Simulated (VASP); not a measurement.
OsIF, 3 atoms in the cell. The cell holds a slab with vacuum, 3 atoms: a = 3.664 Å, b = 3.664 Å, c = 29.954 Å, α = 90.00°, β = 90.00°, γ = 120.00°. 

```yaml
Program: VASP 6.6.1
Task: single point
Functional: HSE06
Potentials_or_basis: VASP PAW PBE potentials, release 64 (Os, F, I)
Cutoff: 520 eV
k_mesh: 6 × 6 × 1
Occupations: fermi-dirac, width 0.02 eV
Spin: no spin polarisation
Dipole_correction: yes
Grid_for_exact_exchange_PRECFOCK: Normal
Further_INCAR_settings: ALGO = Normal; EDIFF = 1e-06; NBANDS = 18
Share_of_exact_exchange: 0.25
Screening_parameter: 0.2079 1/Å
```

Potentials or basis: VASP PAW PBE potentials, release 64 (Os, F, I).

Command:

```bash
$ cat potpaw_PBE.64/Os/POTCAR potpaw_PBE.64/F/POTCAR potpaw_PBE.64/I/POTCAR > POTCAR
$ cp INCAR.step1 INCAR
$ mpirun -np 1 vasp_std > vasp.out
$ cp INCAR.step2 INCAR
$ mpirun -np 1 vasp_std > vasp.out
```

Hardware: 1 thread of Intel Xeon 8481C, with other jobs on the host.

Q: Estimate the wall time of this run.

A: Run time: 72 min on 1 thread of Intel Xeon 8481C, on a shared host, peak memory 0.66 GiB. Counts: k points 7.
